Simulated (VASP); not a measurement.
Here is a VASP 6.6.1 calculation.

INCAR

```
SYSTEM = MgS
PREC = Accurate
ENCUT = 600
EDIFF = 1E-6
ISMEAR = 0
SIGMA = 0.1
LREAL = .FALSE.
LASPH = .TRUE.
NELM = 120
ALGO = Normal
ISIF = 2
LWAVE = .FALSE.
LCHARG = .FALSE.
GGA = PS
NBANDS = 16
GGA_COMPAT = .FALSE.
```

KPOINTS

```
regular mesh
0
G
  4 4 4
  0 0 0
```

The input POSCAR:

```
MgS
1.0
    3.9962471112      0.0000000000      0.0000000000
    0.0000000000      5.6515469278      0.0000000000
    0.0000000000      0.0000000000      3.9962471753
Mg S
2 2
Direct
    0.0000000000      0.0000000000      0.0000000000
    0.5000000000      0.5000000000      0.4999970000
    0.5000000000      0.2500000000      0.0000000000
    0.0000000000      0.7500000000      0.4999970000
```

Potentials or basis: VASP PAW PBE potentials, release 64 (Mg, S).

Run with:

```console
$ cat potpaw_PBE.64/Mg/POTCAR potpaw_PBE.64/S/POTCAR > POTCAR
$ mpirun -np 1 vasp_std > vasp.out
```

Predict the pressure.

0.0 GPa.

What does it give for the band gap on the k mesh?

3.32 eV.

Caveat: the PAW data sets were made with another functional, which shifts forces and pressure a little. A k mesh can miss the band edges.

The PBEsol single point behind this (4 atoms in its input) took 33 s of wall time on one MPI rank of Intel Xeon 8481C. The host was shared, so the time is rough.
